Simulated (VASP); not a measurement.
Input of a VASP 6.6.1 run:

File INCAR:

```
PREC     = Accurate       # precision mode
ENCUT    = 1330           # plane-wave cutoff, eV
EDIFF    = 1E-6           # SCF threshold, eV
ISMEAR   = 0              # smearing method
SIGMA    = 0.01           # smearing width, eV
LREAL    = False          # projectors in reciprocal space
LASPH    = True           # aspherical terms in the spheres
NELM     = 120            # most SCF steps
ALGO     = Normal         # electronic algorithm
ISIF     = 2              # what is computed and relaxed
LWAVE    = False          # write WAVECAR
LCHARG   = False          # write CHGCAR
NBANDS   = 26             # bands
GGA_COMPAT= False
```

KPOINTS

```
regular mesh
0
Gamma
  9 9 6
```

POSCAR

```
GaN
1.0
    3.1517957959      0.0000000000      0.0000000000
   -1.5758978979      2.7295352268      0.0000000000
    0.0000000000      0.0000000000      5.1384388049
Ga N
2 2
Direct
    0.3333333333      0.6666666667      0.0002936468
    0.6666666667      0.3333333333      0.5002936468
    0.3333333333      0.6666666667      0.3767063532
    0.6666666667      0.3333333333      0.8767063532
```

Potentials or basis: VASP PAW LDA potentials, release 64 (Ga_d, N_h).

Launch:

```bash
$ cat potpaw_LDA.64/Ga_d/POTCAR potpaw_LDA.64/N_h/POTCAR > POTCAR
$ mpirun -np 1 vasp_std > vasp.out
```

(1) Estimate the pressure.

(2) Predict the band gap on the k mesh.

## Answers

(1) 1.2 GPa.

(2) 2.15 eV.

Time and hardware: the LDA single point behind this (4 atoms in its input) took 4 min on one MPI rank of AMD EPYC 7R13 (Zen 3). The host was shared with other jobs.
